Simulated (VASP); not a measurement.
Wanted: the native input for a VASP 6.6.1 run.

- Task: relaxation of shape and atoms at fixed volume
- Functional: PBEsol
- Potentials or basis: VASP PAW PBE potentials, release 64 (Co, Sn_d)
- Cutoff: 600 eV
- k mesh: 8 × 8 × 8
- Occupations: gaussian, width 0.1 eV
- Spin: no spin polarisation
- Dipole correction: no
- Further INCAR settings: ALGO = Fast; EDIFF = 1e-07; IBRION = 2; EDIFFG = -0.01; NSW = 50; ISIF = 4

The structure of CoSn2 lies in POSCAR:

```
CoSn2
1.0
   -3.0114275623      3.0114275623      2.5816755509
    3.0114275623     -3.0114275623      2.5816755509
    3.0114275623      3.0114275623     -2.5816755509
Co Sn
2 4
Direct
    0.2500000000      0.2500000000      0.0000000000
    0.7500000000      0.7500000000      0.0000000000
    0.6654105132      0.1654105132      0.8308210263
    0.1654105132      0.3345894868      0.5000000000
    0.3345894868      0.8345894868      0.1691789737
    0.8345894868      0.6654105132      0.5000000000
```

These files were run (other wordings do the same):

INCAR

```
ALGO = Fast ; EDIFF = 1E-7
EDIFFG = -0.01 ; ENCUT = 600
GGA = PS ; IBRION = 2
ISIF = 4 ; ISMEAR = 0
LASPH = T ; LCHARG = F
LREAL = F ; LWAVE = F
NELM = 100 ; NSW = 50
PREC = Accurate ; SIGMA = 0.1
```

KPOINTS

```
k-points
0
Gamma
  8 8 8
```

Potentials or basis: VASP PAW PBE potentials, release 64 (Co, Sn_d).

Launch:

```sh
$ cat potpaw_PBE.64/Co/POTCAR potpaw_PBE.64/Sn_d/POTCAR > POTCAR
$ mpirun -np 1 vasp_std > vasp.out
```

It gave:

```yaml
Energy_gained_by_relaxing: 0.0 meV/atom
Ionic_steps: 2
Pressure_after_relaxing: 20.9 GPa
Largest_force_after_relaxing: 0.008 eV/Å
Band_gap_on_the_k_mesh: zero (bands 37 and 38 overlap by 1.93 eV)
```

Caveat: the PAW data sets were made with another functional, which shifts forces and pressure a little; spin-orbit coupling is left out, which moves the levels of the heavy elements; the run has no spin polarisation.

It took 9.6 min on 1 thread of Intel(R) Xeon(R) Platinum 8259CL CPU @ 2.50GHz (Skylake/Cascade Lake), with other jobs on the host, peak memory 0.41 GiB.
